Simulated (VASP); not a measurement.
# Bi (R-3m) in VASP: notebook

Bi is run at these levels: PBEsol; tasks: single point.

Everything below comes from runs of VASP 6.6.1. Logs are shortened: lines on timing, memory, paths and dates and some standing lists are left out, and cuts for length are marked.

## (1) The cell of the first run

It takes space group R-3m (No. 166, trigonal). The conventional cell has a = 4.478 Å, b = 4.478 Å, c = 11.862 Å, α = 90.00°, β = 90.00°, γ = 120.00°. Bi (site symmetry 3m) has 6 Bi at 3.04 to 3.50 Å within 4.0 Å.

## (2) Single point, PBEsol (strain -0.015 along x and y, +0.000 along z)

INCAR

```
SYSTEM = Bi
ALGO = Fast
EDIFF = 1E-7
ENCUT = 520
GGA = PS
ISIF = 2
ISMEAR = 0
LASPH = .True.
LCHARG = .False.
LREAL = .False.
LWAVE = .False.
NBANDS = 22
NELM = 60
PREC = Accurate
SIGMA = 0.15
```

KPOINTS

```
k-points
0
Gamma
  12 12 12
  0 0 0
```

POSCAR

```
Bi
1.0
    2.2389046832      1.2926322216      3.9540000000
   -2.2389046832      1.2926322216      3.9540000000
    0.0000000000     -2.5852644431      3.9540000000
Bi
2
Direct
    0.2338900000      0.2338900000      0.2338900000
    0.7661100000      0.7661100000      0.7661100000
```

Potentials or basis: VASP PAW PBE potentials, release 64 (Bi_d).

Started as:

```sh
> cat potpaw_PBE.64/Bi_d/POTCAR > POTCAR
> mpirun -np 1 vasp_std > vasp.out
```

OUTCAR:

```text
SYSTEM = Bi
   EDIFF = 1E-7
   ENCUT = 520
   GGA = PS
   ISIF = 2
   ISMEAR = 0
   LASPH = .True.
   LREAL = .False.
   NELM = 60
   PREC = Accurate

 ion  position               nearest neighbor table
   1  0.234  0.234  0.234-   2 3.04   2 3.04   2 3.04   2 3.50   2 3.50   2 3.50
   2  0.766  0.766  0.766-   1 3.04   1 3.04   1 3.04   1 3.50   1 3.50   1 3.50

  LATTYP: Found a trigonal (rhomboedric) cell.
 ALAT       =     4.7241621734
 COS(alpha) =     0.5507877308

  Lattice vectors:

 A1 = (   2.2389046832,   1.2926322216,   3.9540000000)
 A2 = (  -2.2389046832,   1.2926322216,   3.9540000000)
 A3 = (   0.0000000000,  -2.5852644431,   3.9540000000)

Analysis of symmetry for initial positions (statically):
=====================================================================
 Subroutine PRICEL returns:
 Original cell was already a primitive cell.

 Routine SETGRP: Setting up the symmetry group for a
 trigonal (rhombohedral) supercell.

 Subroutine GETGRP returns: Found 12 space group operations
 (whereof 12 operations were pure point group operations)
 out of a pool of 12 trial point group operations.

The static configuration has the point symmetry D_3d.

Analysis of symmetry for dynamics (positions and initial velocities):
=====================================================================
 Subroutine PRICEL returns:
 Original cell was already a primitive cell.

 Routine SETGRP: Setting up the symmetry group for a
 trigonal (rhombohedral) supercell.

 Subroutine GETGRP returns: Found 12 space group operations
 (whereof 12 operations were pure point group operations)
 out of a pool of 12 trial point group operations.

The dynamic configuration has the point symmetry D_3d.

 Subroutine INISYM returns: Found 12 space group operations
 (whereof 12 operations are pure point group operations),
 and found     1 'primitive' translations

----------------------------------------------------------------------------------------

                                     Primitive cell

  volume of cell :      68.6592

  direct lattice vectors                    reciprocal lattice vectors
     2.238904683  1.292632222  3.954000000     0.223323487  0.128935875  0.084302816
    -2.238904683  1.292632222  3.954000000    -0.223323487  0.128935875  0.084302816
     0.000000000 -2.585264443  3.954000000     0.000000000 -0.257871750  0.084302816

  length of vectors
     4.724162173  4.724162173  4.724162173     0.271302054  0.271302054  0.271302054

  position of ions in fractional coordinates (direct lattice)
     0.233890000  0.233890000  0.233890000
     0.766110000  0.766110000  0.766110000

  ion indices of the primitive-cell ions
   primitive index   ion index
                 1           1
                 2           2

----------------------------------------------------------------------------------------

 KPOINTS: k-points

Automatic generation of k-mesh.
 Grid dimensions read from file:
 generate k-points for:   12   12   12

 Generating k-lattice:

  Cartesian coordinates                     Fractional coordinates (reciprocal lattice)
     0.018610291  0.010744656  0.007025235     0.083333333 -0.000000000 -0.000000000
    -0.018610291  0.010744656  0.007025235    -0.000000000  0.083333333 -0.000000000
     0.000000000 -0.021489313  0.007025235     0.000000000  0.000000000  0.083333333

  Length of vectors
     0.022608504  0.022608504  0.022608504

  Shift w.r.t. Gamma in fractional coordinates (k-lattice)
     0.000000000  0.000000000  0.000000000

 Subroutine IBZKPT returns following result:
 ===========================================

 Found    189 irreducible k-points:

 Following reciprocal coordinates:
            Coordinates               Weight
  0.000000  0.000000  0.000000      1.000000
  0.083333  0.000000 -0.000000      6.000000
  0.166667 -0.000000 -0.000000      6.000000
  0.250000  0.000000 -0.000000      6.000000
  0.333333  0.000000 -0.000000      6.000000
  0.416667  0.000000 -0.000000      6.000000
[... 16 lines left out ...]
  0.500000  0.166667 -0.000000     12.000000
 -0.416667  0.166667  0.000000     12.000000
 [... further k-points ...]
   k-points           NKPTS =    189   k-points in BZ     NKDIM =    189   number of bands    NBANDS=     22
   number of dos      NEDOS =    301   number of ions     NIONS =      2
   total plane-waves  NPLWV =  46656
   dimension x,y,z NGX =    36 NGY =   36 NGZ =   36
   dimension x,y,z NGXF=    72 NGYF=   72 NGZF=   72
   ions per type =               2
   NGX,Y,Z   is equivalent  to a cutoff of  12.67, 12.67, 12.67 a.u.
   NGXF,Y,Z  is equivalent  to a cutoff of  25.34, 25.34, 25.34 a.u.
 SYSTEM =  Bi
   PREC   = accura    normal or accurate (medium, high low for compatibility)
   ISTART =      0    job   : 0-new  1-cont  2-samecut
   ICHARG =      2    charge: 1-file 2-atom 10-const
   ISPIN  =      1    spin polarized calculation?
   LNONCOLLINEAR =      F non collinear calculations
   LSORBIT =      F    spin-orbit coupling
   LASPH  =      T    aspherical Exc in radial PAW
   ENCUT  =  520.0 eV  38.22 Ry    6.18 a.u.   8.78  8.78  8.78*2*pi/ulx,y,z
   NELM   =     60;   NELMIN=  2; NELMDL= -5     # of ELM steps
   EDIFF  = 0.1E-06   stopping-criterion for ELM
   LREAL  =      F    real-space projection
   EDIFFG = 0.1E-05   stopping-criterion for IOM
   NSW    =      0    number of steps for IOM
   IBRION =     -1    ionic relax: 0-MD 1-quasi-New 2-CG
   NFREE  =      0    steps in history (QN), initial steepest desc. (CG)
   ISIF   =      2    stress and relaxation
   ISYM   =      2    0-nonsym 1-usesym 2-fastsym
   POTIM  = 0.5000    time-step for ionic-motion
   TEBEG  =    0.0;   TEEND  =   0.0 temperature during run
   PSTRESS=    0.0 pullay stress
   NELECT =      30.0000    total number of electrons
   NUPDOWN=      -1.0000    fix difference up-down
   EMIN   =  10.00;   EMAX   =-10.00  energy-range for DOS
   EFERMI =   0.00;   METHOD = LEGACY
   ISMEAR =     0;   SIGMA  =   0.15  broadening in eV -4-tet -1-fermi 0-gaus
   EFERMI_NEDOS =   21; number of points for ismear=-14 and -15
   IALGO  =     68    algorithm
   IMIX   =      4    mixing-type and parameters
     AMIX     =   0.40;   BMIX     =  1.00
     AMIX_MAG =   1.60;   BMIX_MAG =  1.00
  volume/ion in A,a.u.               =      34.33       231.67
  Fermi-wavevector in a.u.,A,eV,Ry     =   1.242269  2.347549 20.996960  1.543233
  Thomas-Fermi vector in A             =   2.376631
   LORBIT       =      0    0 simple, 1 ext, 2 COOP (PROOUT), +10 PAW based schemes
   GGA     = PS    functional components
   LHFCALC =     F    Hartree Fock is set to
   AEXX    =    0.0000 exact exchange contribution
   IVDW    =     0    specifies the selected vdW correction
   LEPSILON=     F    determine dielectric tensor
   LRPA    =     F    only Hartree local field effects (RPA)
 non-spin polarized calculation
 RMM-DIIS sequential band-by-band and
 Gauss-broadening in eV      SIGMA  =   0.15
  energy-cutoff  :      520.00
  volume of cell :       68.66
 maximum number of plane-waves:      1875
   NGX = 17   NGY = 17   NGZ = 17

 number of electron      30.0000005 magnetization

 Free energy of the ion-electron system (eV)
  ---------------------------------------------------
  ext. energy  EPLUGINS =         0.00000000
  ---------------------------------------------------
  free energy    TOTEN  =        -8.59562760 eV

  energy without entropy =       -8.59320447  energy(sigma->0) =       -8.59441604

 E-fermi :   6.4888     XC(G=0):  -9.8108

 val. band max:        6.4709913819   @ k =  -0.4167   0.5000   0.4167
 cond. band min:       6.4983918965   @ k =   0.4167   0.0000  -0.0000
 fundamental gap:      0.0274005146
 Fermi energy:         6.4887841618

 k-point     1 :       0.0000    0.0000    0.0000
  band No.  band energies     occupation
      1     -16.4436      2.00000
      2     -16.4436      2.00000
      3     -16.2775      2.00000
      4     -16.2775      2.00000
      5     -16.2620      2.00000
      6     -16.0733      2.00000
[... 14 lines left out ...]
     21      12.3000      0.00000
     22      12.5953      0.00000

 k-point     2 :       0.0833    0.0000   -0.0000
  band No.  band energies     occupation
      1     -16.4382      2.00000
      2     -16.4365      2.00000
      3     -16.2751      2.00000
      4     -16.2732      2.00000
      5     -16.2583      2.00000
      6     -16.0767      2.00000
[... 14 lines left out ...]
     21      12.3600      0.00000
     22      13.1936      0.00000

 k-point     3 :       0.1667   -0.0000   -0.0000
  band No.  band energies     occupation
      1     -16.4226      2.00000
      2     -16.4158      2.00000
      3     -16.2688      2.00000
      4     -16.2606      2.00000
      5     -16.2470      2.00000
      6     -16.0877      2.00000
[... 14 lines left out ...]
     21      12.6549      0.00000
     22      14.4821      0.00000

 k-point     4 :       0.2500    0.0000   -0.0000
  band No.  band energies     occupation
      1     -16.3992      2.00000
      2     -16.3829      2.00000
      3     -16.2603      2.00000
      4     -16.2412      2.00000
      5     -16.2281      2.00000
      6     -16.1076      2.00000
[... 14 lines left out ...]
     21      13.2468      0.00000
     22      15.9817      0.00000

 k-point     5 :       0.3333    0.0000   -0.0000
  band No.  band energies     occupation
      1     -16.3722      2.00000
      2     -16.3403      2.00000
      3     -16.2516      2.00000
      4     -16.2171      2.00000
      5     -16.2038      2.00000
      6     -16.1354      2.00000
[... 417 lines left out ...]
 k-point    22 :       0.4167    0.1667    0.0000
  band No.  band energies     occupation
      1     -16.3893      2.00000
      2     -16.2992      2.00000
      3     -16.2444      2.00000
      4     -16.2286      2.00000
      5     -16.1797      2.00000
      6     -16.1550      2.00000
[... 14 lines left out ...]
     21      15.6596      0.00000
     22      15.7085      0.00000

 k-point    23 :       0.5000    0.1667   -0.0000
  band No.  band energies     occupation
      1     -16.3685      2.00000
      2     -16.2725      2.00000
      3     -16.2312      2.00000
      4     -16.2155      2.00000
      5     -16.1817      2.00000
      6     -16.1557      2.00000
[... 14 lines left out ...]
     21      15.4493      0.00000
     22      15.7831      0.00000

 k-point    24 :      -0.4167    0.1667    0.0000
  band No.  band energies     occupation
      1     -16.3652      2.00000
      2     -16.2457      2.00000
      3     -16.2332      2.00000
      4     -16.2164      2.00000
      5     -16.1808      2.00000
      6     -16.1645      2.00000
[... 14 lines left out ...]
     21      14.5228      0.00000
     22      16.4025      0.00000

 [... further k-points ...]

------------------------ aborting loop because EDIFF is reached ----------------------------------------

  FORCE on cell =-STRESS in cart. coord.  units (eV):
  Direction    XX          YY          ZZ          XY          YZ          ZX
  --------------------------------------------------------------------------------------
  -------------------------------------------------------------------------------------
  Total        0.4664215      0.4664215      0.2373965      0.0000000      0.0000000      0.0000000
  in kB       10.8840528     10.8840528      5.5397009      0.0000000      0.0000000      0.0000000
  external PRESSURE =       9.1026021 kB  Pullay stress =       0.0000000 kB

 VOLUME and BASIS-vectors are now :
 -----------------------------------------------------------------------------
  energy-cutoff  :      520.00
  volume of cell :       68.66
      direct lattice vectors                 reciprocal lattice vectors
     2.238904683  1.292632222  3.954000000     0.223323487  0.128935875  0.084302816
    -2.238904683  1.292632222  3.954000000    -0.223323487  0.128935875  0.084302816
     0.000000000 -2.585264443  3.954000000     0.000000000 -0.257871750  0.084302816

 POSITION                                       TOTAL-FORCE (eV/Angst)
 -----------------------------------------------------------------------------------
      0.00000      0.00000      2.77440         0.000000      0.000000      0.254110
      0.00000      0.00000      9.08760         0.000000     -0.000000     -0.254110
 -----------------------------------------------------------------------------------
    total drift:                                0.000000     -0.000000      0.000000

  FREE ENERGIE OF THE ION-ELECTRON SYSTEM (eV)
  ---------------------------------------------------
  free  energy   TOTEN  =        -8.5956276028 eV

  energy  without entropy=       -8.5932044684  energy(sigma->0) =       -8.59441604
```

Run time: 4.4 min. Hardware: 1 thread of Intel Xeon Platinum 8259CL at 2.50GHz (Skylake/Cascade Lake), shared host; peak memory 0.36 GiB.

What came out:

```yaml
Free_energy: -8.5956 eV
Pressure: 0.9 GPa
Largest_force: 0.254 eV/Å
Band_gap_on_the_k_mesh: zero (bands 15 and 16 overlap by 0.28 eV)
```

Forces on the atoms (eV/Å):
```
Bi   0.000  0.000  0.254
Bi   0.000  0.000 -0.254
```

Stress tensor (GPa, compression positive):
```
1.09 0.00 0.00
0.00 1.09 0.00
0.00 0.00 0.55
```

Levels at points of the mesh, in eV from the Fermi level:
```
           k point  band 13  band 14  band 15  band 16  band 17  band 18
(0.00, 0.00, 0.00)    -1.66    -1.22    -1.22     2.48     2.98     2.98
(0.50, 0.00, 0.00)    -1.49    -1.26    -0.31    -0.30     0.43     1.02
(0.50, 0.50, 0.00)    -4.88    -3.20    -2.98     2.24     5.02     5.52
(0.50, 0.50, 0.50)    -0.92    -0.60    -0.60     0.72     0.72     0.82
```

Caveat: the cell differs from its parent crystal (strain -0.015 along x and y, +0.000 along z); the PAW data sets were made with another functional, which shifts forces and pressure a little; spin-orbit coupling is left out, which moves the levels of the heavy elements.

## (3) Single point, PBEsol (strain +0.000 along x and y, -0.015 along z)

INCAR

```
SYSTEM = Bi
PREC = Accurate
ENCUT = 520
EDIFF = 1E-7
ISMEAR = 0
SIGMA = 0.15
LREAL = .False.
LASPH = .True.
NELM = 100
ALGO = Fast
ISIF = 2
LWAVE = .False.
LCHARG = .False.
GGA = PS
NBANDS = 22
```

KPOINTS

```
regular mesh
0
Gamma
  12 12 12
  0 0 0
```

POSCAR

```
Bi
1.0
    2.2729996784      1.3123169762      3.8946900000
   -2.2729996784      1.3123169762      3.8946900000
    0.0000000000     -2.6246339523      3.8946900000
Bi
2
Direct
    0.2338900000      0.2338900000      0.2338900000
    0.7661100000      0.7661100000      0.7661100000
```

Potentials or basis: VASP PAW PBE potentials, release 64 (Bi_d).

Started as:

```sh
> cat potpaw_PBE.64/Bi_d/POTCAR > POTCAR
> mpirun -np 1 vasp_std > vasp.out
```

Run time: 5.5 min. Hardware: 1 thread of Intel Xeon Platinum 8259CL at 2.50GHz (Skylake/Cascade Lake), shared host; peak memory 0.36 GiB.

Results (log left out):

| Property | Result |
| --- | --- |
| Free energy | -8.5993 eV |
| Pressure | 0.0 GPa |
| Largest force | 0.220 eV/Å |
| Band gap on the k mesh | zero (bands 15 and 16 overlap by 0.17 eV) |

Forces in eV/Å, atoms in the order of the input:
```
Bi   0.000  0.000  0.220
Bi   0.000  0.000 -0.220
```

Stress tensor (GPa, compression positive):
```
-0.19  0.00  0.00
 0.00 -0.19  0.00
 0.00  0.00  0.26
```

Levels at points of the mesh, in eV from the Fermi level:
```
           k point  band 13  band 14  band 15  band 16  band 17  band 18
(0.00, 0.00, 0.00)    -1.39    -1.27    -1.27     2.50     3.00     3.00
(0.50, 0.00, 0.00)    -1.26    -1.20    -0.30    -0.25     0.58     1.02
(0.50, 0.50, 0.00)    -4.76    -3.01    -2.99     2.29     5.04     5.48
(0.50, 0.50, 0.50)    -1.04    -0.66    -0.66     0.63     0.63     0.71
```

Caveat: the cell differs from its parent crystal (strain +0.000 along x and y, -0.015 along z); the PAW data sets were made with another functional, which shifts forces and pressure a little; spin-orbit coupling is left out, which moves the levels of the heavy elements.

## (4) Single point, PBEsol (strain -0.015 along x and y, +0.015 along z)

INCAR

```
SYSTEM = Bi
ALGO = Fast
EDIFF = 1E-7
ENCUT = 520
GGA = PS
ISIF = 2
ISMEAR = 0
LASPH = .True.
LCHARG = .False.
LREAL = .False.
LWAVE = .False.
NBANDS = 22
NELM = 60
PREC = Accurate
SIGMA = 0.15
```

KPOINTS

```
k-points
0
Gamma
  12 12 12
  0 0 0
```

POSCAR

```
Bi
1.0
    2.2389046832      1.2926322216      4.0133100000
   -2.2389046832      1.2926322216      4.0133100000
    0.0000000000     -2.5852644431      4.0133100000
Bi
2
Direct
    0.2338900000      0.2338900000      0.2338900000
    0.7661100000      0.7661100000      0.7661100000
```

Started as:

```sh
> cat potpaw_PBE.64/Bi_d/POTCAR > POTCAR
> mpirun -np 1 vasp_std > vasp.out
```

Wall time 5 min (1 thread of Intel Xeon Platinum 8259CL at 2.50GHz (Skylake/Cascade Lake), shared host); peak memory 0.36 GiB.

Results (log left out):

```
Free energy            : -8.5969 eV
Pressure               : 0.2 GPa
Largest force          : 0.157 eV/Å
Band gap on the k mesh : zero (bands 15 and 16 overlap by 0.29 eV)
```

Forces on the atoms (eV/Å):
```
Bi   0.000  0.000  0.157
Bi   0.000  0.000 -0.157
```

Stress tensor (GPa, compression positive):
```
 0.49  0.00  0.00
 0.00  0.49  0.00
 0.00  0.00 -0.32
```

Levels at points of the mesh, in eV from the Fermi level:
```csv
k point,band 11,band 12,band 13,band 14,band 15,band 16,band 17,band 18,band 19,band 20
"(0.00, 0.00, 0.00)",-13.23,-7.49,-1.74,-1.15,-1.15,2.46,2.93,2.93,5.53,5.86
"(0.50, 0.00, 0.00)",-11.26,-10.57,-1.57,-1.24,-0.35,-0.28,0.38,1.04,7.17,8.15
"(0.50, 0.50, 0.00)",-11.36,-9.52,-4.80,-3.18,-2.88,2.27,4.89,5.44,6.71,9.27
"(0.50, 0.50, 0.50)",-12.05,-10.00,-0.86,-0.55,-0.55,0.78,0.78,0.84,6.79,8.98
```

Caveat: the cell differs from its parent crystal (strain -0.015 along x and y, +0.015 along z); the PAW data sets were made with another functional, which shifts forces and pressure a little; spin-orbit coupling is left out, which moves the levels of the heavy elements.

## (5) Summary

```tsv
cell	gap on the mesh (eV)	pressure (GPa)	largest force (eV/Å)
a = 4.724 Å, angles 56.6°, 2 atoms	none	0.9	0.25
a = 4.697 Å, angles 57.9°, 2 atoms	none	0.0	0.22
a = 4.774 Å, angles 55.9°, 2 atoms	none	0.2	0.16
```

Alike in all rows: task single point; level PBEsol; potentials or basis VASP PAW PBE potentials, release 64 (Bi_d); no spin polarisation; k mesh 12 × 12 × 12; cutoff (eV) 520; smearing gaussian 0.15 eV.

Caveats: the PAW data sets were made with another functional, which shifts forces and pressure a little; spin-orbit coupling is left out, which moves the levels of the heavy elements.

Absolute energies hang on the potentials; compare differences alone.

The gap in the log of VASP goes by the Fermi energy; the results here count the filled bands.